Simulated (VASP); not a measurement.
Wanted: the native input for a VASP 6.6.1 run.

* Task: single point
* Functional: PBE
* Potentials or basis: VASP PAW PBE potentials, release 64 (Bi_d, O_h)
* Cutoff: 1340 eV
* k mesh: 4 × 4 × 4
* Occupations: gaussian, width 0.2 eV
* Spin: no spin polarisation
* Dipole correction: no
* Further INCAR settings: ALGO = Normal; EDIFF = 1e-06; NBANDS = 32

The structure of BiO5 lies in POSCAR:

```
BiO5
1.0
    4.8488359014      0.0000000000      0.0000000000
    0.0000000000      4.8488359014      0.0000000000
    0.0000000000      0.0000000000      4.2290702201
Bi O
1 5
Direct
    0.0000000000      0.0000000000      0.3372671765
    0.0000000000      0.0000000000      0.8390916880
    0.4340903934      0.7298247285      0.3533241339
    0.5659096066      0.2701752715      0.3533241339
    0.2701752715      0.4340903934      0.3533241339
    0.7298247285      0.5659096066      0.3533241339
```

The cell was generated, and may not be a known phase.

The input as run:

INCAR

```
SYSTEM = BiO5
  PREC = Accurate
  ENCUT = 1340
  EDIFF = 1E-6
  ISMEAR = 0
  SIGMA = 0.2
  LREAL = .False.
  LASPH = .True.
  NELM = 120
  ALGO = Normal
  ISIF = 2
  LWAVE = .False.
  LCHARG = .False.
  GGA = PE
  NBANDS = 32
  GGA_COMPAT = .False.
```

KPOINTS

```
regular mesh
0
Gamma
  4 4 4
  0 0 0
```

Potentials or basis: VASP PAW PBE potentials, release 64 (Bi_d, O_h).

Command:

```sh
$ cat potpaw_PBE.64/Bi_d/POTCAR potpaw_PBE.64/O_h/POTCAR > POTCAR
$ mpirun -np 1 vasp_std > vasp.out
```

It gave:

```yaml
Pressure: -0.4 GPa
Largest_force: 0.041 eV/Å
Band_gap_on_the_k_mesh: zero (an odd number of electrons rules out a gap without spin polarisation)
```

Caveat: the k points lie up to 0.37 Å⁻¹ apart, too coarse for converged energies and pressures of a metal; spin-orbit coupling is left out, which moves the levels of the heavy elements; an odd number of electrons without spin polarisation forces a metal; a magnetic or distorted state may lie lower.

Run time: 2.6 min on 1 thread of Intel(R) Xeon(R) 6975P-C (Granite Rapids) (shared host), peak memory 0.5 GiB.
